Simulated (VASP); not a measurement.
Ca:

```
CELL_PARAMETERS angstrom
2.41648 1.39516 4.48107
-2.41648 1.39516 4.48107
0.00000 -2.79031 4.48107
ATOMIC_POSITIONS crystal
Ca 0.22754 0.22754 0.22754
Ca 0.77246 0.77246 0.77246
```

```yaml
Program: VASP 6.6.1
Task: relaxation of cell and atoms
Functional: PBEsol
Potentials_or_basis: VASP PAW PBE potentials, release 64 (Ca_sv)
Cutoff: 600 eV
k_mesh: 6 × 6 × 6
Occupations: gaussian, width 0.1 eV
Spin: no spin polarisation
```

At the start: pressure -0.2 GPa; volume 45.32 Å³/atom.

Question: How do energy, volume and symmetry change on relaxing?

Answer: Over 30 steps the energy falls by 591.9 meV/atom and the volume is 40.43 Å³/atom (-10.8 %); space group R-3m (No. 166, to 0.1 Å) before, Fm-3m (No. 225, to 0.1 Å).

The path:
```tsv
step	energy change (eV)	largest force (eV/Å)	pressure (GPa)	volume (Å³)
1	0.0000	1.4078	-0.22	90.64
2	-0.1754	1.1348	-0.46	89.81
3	-0.4365	0.1424	-0.66	87.31
4	-0.4396	0.0069	-0.64	87.00
5	-0.4626	0.0540	-0.15	83.27
6	-0.4775	0.1517	0.65	78.53
7	-0.4937	0.1683	0.80	77.87
8	-0.5525	0.2209	1.28	75.73
9	-0.6956	0.3351	2.77	70.88
10	-0.6496	0.5673	9.25	59.44
11	-0.7799	0.4787	5.90	64.50
12	-0.7592	0.5091	6.94	62.70
13	-0.7641	0.5096	6.98	62.65
14	-0.7756	0.5108	7.11	62.47
15	-0.7848	0.5120	7.41	62.07
16	-0.7982	0.5037	7.23	62.34
17	-0.8369	0.4788	6.73	63.16
18	-0.9070	0.4313	5.77	64.81
19	-1.0199	0.3456	4.10	68.21
20	-1.1500	0.2106	1.49	75.33
21	-1.1225	0.0539	-1.70	90.94
22	-1.1790	0.1237	-0.17	81.87
23	-1.1792	0.1293	-0.05	81.32
24	-1.1791	0.1337	0.04	80.90
25	-1.1795	0.1271	0.04	80.87
26	-1.1808	0.1069	0.06	80.78
27	-1.1825	0.0658	0.09	80.59
28	-1.1832	0.0184	0.17	80.22
29	-1.1834	0.0099	0.14	80.34
30	-1.1837	0.0046	0.02	80.86
```

Final structure:
```cif
data_structure
_symmetry_space_group_name_H-M 'P 1'
_symmetry_Int_Tables_number 1
_cell_length_a 6.6688
_cell_length_b 6.6688
_cell_length_c 6.6688
_cell_angle_alpha 33.589
_cell_angle_beta 33.589
_cell_angle_gamma 33.589
_cell_volume 80.86
loop_
_atom_site_label
_atom_site_type_symbol
_atom_site_fract_x
_atom_site_fract_y
_atom_site_fract_z
_atom_site_occupancy
Ca1 Ca 0.25006 0.25006 0.25006 1
Ca2 Ca 0.74994 0.74994 0.74994 1
```

Caveat: a cell axis changed by over 15 % at a fixed basis, so the end point is rough; the PAW data sets were made with another functional, which shifts forces and pressure a little.

The PBEsol cell relaxation behind this (2 atoms in its input) took 30 min (wall time) on one MPI rank of Intel Xeon 6975P-C (Granite Rapids). Launch command: `mpirun -np 1 vasp_std > vasp.out`. The host was shared with other jobs.
